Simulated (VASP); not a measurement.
Wanted: the native input for a VASP 6.6.1 run.

| Item | Value |
| --- | --- |
| Task | single point |
| Functional | r2SCAN |
| Potentials or basis | VASP PAW PBE potentials, release 64 (W_sv) |
| Cutoff | 550 eV |
| k mesh | 16 × 16 × 16 |
| Occupations | methfessel-paxton, width 0.001 eV |
| Spin | no spin polarisation |
| Dipole correction | no |
| Further INCAR settings | ALGO = Normal; EDIFF = 1e-06; NBANDS = 13 |

Crystal: W.

```xyz
1
Lattice="-1.5800 1.5800 1.5800 1.5800 -1.5800 1.5800 1.5800 1.5800 -1.5800" Properties=species:S:1:pos:R:3 pbc="T T T"
W     0.0000    0.0000    0.0000
```

One way to write it, as run:

POSCAR

```
W
1.0
   -1.5799983977      1.5799983977      1.5799983977
    1.5799983977     -1.5799983977      1.5799983977
    1.5799983977      1.5799983977     -1.5799983977
W
1
Direct
    0.0000000000      0.0000000000      0.0000000000
```

INCAR.step1

```
  PREC = Accurate
  ENCUT = 550
  ISMEAR = 1
  SIGMA = 0.001
  LREAL = False
  LASPH = True
  NELM = 120
  NBANDS = 13
  GGA = PE
  ALGO = Normal
  EDIFF = 1E-5
  LWAVE = True
  LCHARG = False
  GGA_COMPAT = False
```

INCAR.step2

```
  PREC = Accurate
  ENCUT = 550
  EDIFF = 1E-6
  ISMEAR = 1
  SIGMA = 0.001
  LREAL = False
  LASPH = True
  NELM = 120
  ALGO = Normal
  ISIF = 2
  LWAVE = False
  LCHARG = False
  METAGGA = R2SCAN
  LMIXTAU = True
  NBANDS = 13
  ISTART = 1
  GGA_COMPAT = False
```

KPOINTS

```
regular mesh
0
Gamma
  16 16 16
```

Potentials or basis: VASP PAW PBE potentials, release 64 (W_sv).

Command:

```console
$ cat potpaw_PBE.64/W_sv/POTCAR > POTCAR
$ cp INCAR.step1 INCAR
$ mpirun -np 1 vasp_std > vasp.out
$ cp INCAR.step2 INCAR
$ mpirun -np 1 vasp_std > vasp.out
```

Results of the run:

| Item | Value |
| --- | --- |
| Pressure | 3.7 GPa |
| Band gap on the k mesh | zero (bands 7 and 8 overlap by 6.66 eV) |

Caveat: the cell stands under pressure; the PAW data sets were made with another functional, which shifts forces and pressure a little; spin-orbit coupling is left out, which moves the levels of the heavy elements.

Wall time 100 s on 1 thread of Intel Xeon 8481C, with other jobs on the host, peak memory 0.17 GiB.
